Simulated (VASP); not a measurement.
A run of VASP 6.6.1:

The input INCAR:

```
SYSTEM = MgSe
ALGO     = Normal         ! electronic algorithm
EDIFF    = 1E-6           ! SCF threshold, eV
ENCUT    = 600            ! plane-wave cutoff, eV
GGA      = PE             ! functional
GGA_COMPAT= .False.      
ISIF     = 2              ! what is computed and relaxed
ISMEAR   = 0              ! smearing method
LASPH    = .True.         ! aspherical terms in the spheres
LCHARG   = .False.        ! write CHGCAR
LREAL    = .False.        ! projectors in reciprocal space
LWAVE    = .False.        ! write WAVECAR
NBANDS   = 11             ! bands
NELM     = 120            ! most SCF steps
PREC     = Accurate       ! precision mode
SIGMA    = 0.02           ! smearing width, eV
```

KPOINTS

```
k-points
0
Gamma
  7 7 10
  0 0 0
```

The input POSCAR:

```
MgSe
1.0
    4.4902595100      0.0000000000      0.0000000000
   -2.2451297500      3.8886788000      0.0000000000
    0.0000000000      0.0000000000      2.7588116000
Mg Se
1 1
Direct
    0.0000000000      0.0000000000      0.0000000000
    0.6666666700      0.3333333300      0.5000000000
```

Potentials or basis: VASP PAW PBE potentials, release 64 (Mg, Se).

Command:

```bash
$ cat potpaw_PBE.64/Mg/POTCAR potpaw_PBE.64/Se/POTCAR > POTCAR
$ mpirun -np 1 vasp_std > vasp.out
```

Hardware: 1 thread of Intel Xeon 8259CL (shared host).

Estimate the wall time of this run.

Wall time 32 s on 1 thread of Intel Xeon 8259CL, with other jobs on the host, peak memory 0.2 GiB. Counts: scf iterations 12, k points 48.
